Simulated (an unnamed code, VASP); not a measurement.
One calculation of Bi, two programs

```
Bi
1.0
     2.24515    1.29624    3.83884
    -2.24515    1.29624    3.83884
     0.00000   -2.59248    3.83884
Bi
2
Cartesian
  0.0000 0.0000 2.7307
  0.0000 0.0000 8.7858
```

Alike in both runs: task single point; functional LDA; k mesh 9 × 9 × 9; occupations methfessel-paxton of order 1, width 0.03 eV; no spin polarisation.

|  | VASP | unnamed code |
| --- | --- | --- |
| version | VASP 6.6.1 | unnamed code |
| potentials or method | VASP PAW LDA potentials, release 64 (Bi_d), cutoff 520 eV | plane waves (420 eV) with PAW, scalar-relativistic |
| valence electrons in the cell | 30 | 30 |

```tsv
	VASP	unnamed code	unnamed code less VASP
pressure (GPa)	0.1	0.0	-0.09
traceless stress, the component that is largest in VASP (GPa)	-0.07	-0.06	+0.017
```

LDA's correlation is that of Perdew and Zunger in VASP and of Perdew and Wang (1992) in the unnamed code.

Spin-orbit coupling is off throughout.

How long it took:

- unnamed code: 5 s of wall time on 2 threads of an Arm Neoverse N1, started by `dft run input.yaml --threads 2 --pin off --max-ram 5120MiB --backend cpu --events-out ev --progress --plain --runs-dir out`.

Each run was timed once on a host shared with other jobs, which can slow it. A run may also have computed things that aren't shown. The unnamed code was a development build. These times show the scale of the cost.
